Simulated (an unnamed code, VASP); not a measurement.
One calculation of Ta, two programs

INCAR

```
SYSTEM = Ta
  PREC = Accurate
  ENCUT = 600
  EDIFF = 1E-6
  ISMEAR = 0
  SIGMA = 0.1
  LREAL = .FALSE.
  LASPH = .TRUE.
  NELM = 80
  ALGO = Fast
  ISIF = 3
  LWAVE = .FALSE.
  LCHARG = .FALSE.
  GGA = PE
  IBRION = 2
  NSW = 100
  EDIFFG = -0.005
```

KPOINTS

```
regular mesh
0
G
  18 18 10
  0 0 0
```

POSCAR

```
Ta
1.0
    2.9422460000      0.0000000000      0.0000000000
   -1.4711230000      2.5480600000      0.0000000000
    0.0000000000      0.0000000000      4.8046680000
Ta
2
Direct
    0.0000000000      0.0000000000      0.0000000000
    0.3333333300      0.6666666700      0.5000000000
```

Input for the unnamed code:

```yaml
crystal:
  lattice:
    - [2.942246, 0.0, 0.0]
    - [-1.471123, 2.54806, 0.0]
    - [0.0, 0.0, 4.804668]
  atoms:
    - { symbol: Ta, position: [0.0, 0.0, 0.0] }
    - { symbol: Ta, position: [0.33333333, 0.66666667, 0.5] }
basis:
  ecutwfc: 420
kpoints:
  mp_grid: { grid: [18, 18, 10] }
hamiltonian:
  xc: pbe
scf:
  occupations: { method: gaussian, width: 0.1 }
output:
  forces: true
  stress: true
  eigenvalues: true
  write_density: true
  write_potential: true
  elf: true
  volumetric_format: npy
relax:
  adjacent_minimum: "off"
  f_tol: 0.005
  max_steps: 80
  cell: { stress_tol: 0.05 }
```

Alike in both runs: task relaxation of cell and atoms; functional PBE; k mesh 18 × 18 × 10; occupations gaussian, width 0.1 eV; no spin polarisation.

|  | VASP | unnamed code |
| --- | --- | --- |
| version | VASP 6.6.1 | unnamed code |
| potentials or method | VASP PAW PBE potentials, release 64 (Ta_pv) | scalar-relativistic, plane waves, PAW |
| plane-wave cutoff (eV) | 600 | 420 |
| valence electrons in the cell | 22 | 26 |

|  | VASP | unnamed code | unnamed code less VASP |
| --- | --- | --- | --- |
| gap on the k mesh at the Fermi level, each at its own relaxed structure (eV) | none | none | - |
| relaxed volume (Å³/atom) | 18.74 | 18.73 | -0.010 |
| relaxed length of the cell vector where the two differ most in proportion (Å) | 5.144 | 5.143 | -0.0017 |

A gap of «none» marks a metal or a gap that the smearing closes. VASP's potentials hold 22 valence electrons a cell and the unnamed code's 26, so a difference there can come from the potentials and not from the codes.

Neither program's run includes spin-orbit coupling.

Time and hardware:

- unnamed code: 151 s of wall time on 1 thread of an Intel Xeon at 2.5 GHz (Skylake/Cascade Lake), started by `dft run input.yaml --threads 1 --pin off --max-ram 2560MiB --backend cpu --events-out ev --progress --plain --runs-dir out`.

Each time is that of a single run on a host shared with other jobs, which can slow it. The unnamed code's time covers its whole relaxation, of 6 steps. The unnamed code was a development build. These times show the scale of the cost.
